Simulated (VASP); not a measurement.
Write the native input for VASP 6.6.1 that does the following.

| Item | Value |
| --- | --- |
| Task | single point |
| Functional | PBE |
| Potentials or basis | VASP PAW PBE potentials, release 64 (In_d, Te, H) |
| Cutoff | 520 eV |
| k mesh | 4 × 4 × 6 |
| Occupations | gaussian, width 0.1 eV |
| Spin | no spin polarisation |
| Dipole correction | no |
| Further INCAR settings | ALGO = Normal; EDIFF = 1e-07; NBANDS = 25 |

The structure of In2TeH2 lies in POSCAR:

```
In2TeH2
1.0
    1.6564931531     -8.5196488399      0.0000000000
    1.6564931531      8.5196488399      0.0000000000
    0.0000000000      0.0000000000      3.3137413345
In Te H
2 1 2
Direct
    0.3422436539      0.6577563461      0.5000000000
    0.6577563461      0.3422436539      0.5000000000
    0.0000000000      0.0000000000      0.0000000000
    0.1907436807      0.8092563193      0.0000000000
    0.8092563193      0.1907436807      0.0000000000
```

The cell was generated, and may not be a known phase.

The input as run:

INCAR

```
ALGO = Normal ; EDIFF = 1E-7
ENCUT = 520 ; GGA = PE
ISIF = 2 ; ISMEAR = 0
LASPH = True ; LCHARG = False
LREAL = False ; LWAVE = False
NBANDS = 25 ; NELM = 100
PREC = Accurate ; SIGMA = 0.1
```

KPOINTS

```
k-points
0
Gamma
  4 4 6
```

Potentials or basis: VASP PAW PBE potentials, release 64 (In_d, Te, H).

The run is started by

```console
$ cat potpaw_PBE.64/In_d/POTCAR potpaw_PBE.64/Te/POTCAR potpaw_PBE.64/H/POTCAR > POTCAR
$ mpirun -np 1 vasp_std > vasp.out
```

Results of the run:

```yaml
Pressure: 0.0 GPa
Largest_force: 0.003 eV/Å
Band_gap_on_the_k_mesh: zero (bands 17 and 18 overlap by 2.42 eV)
```

Caveat: the k points lie up to 0.48 Å⁻¹ apart, too coarse for converged energies and pressures of a metal; spin-orbit coupling is left out, which moves the levels of the heavy elements.

Wall time 2 min on 1 thread of Intel(R) Xeon(R) 6975P-C (Granite Rapids), on a shared host, peak memory 0.38 GiB.
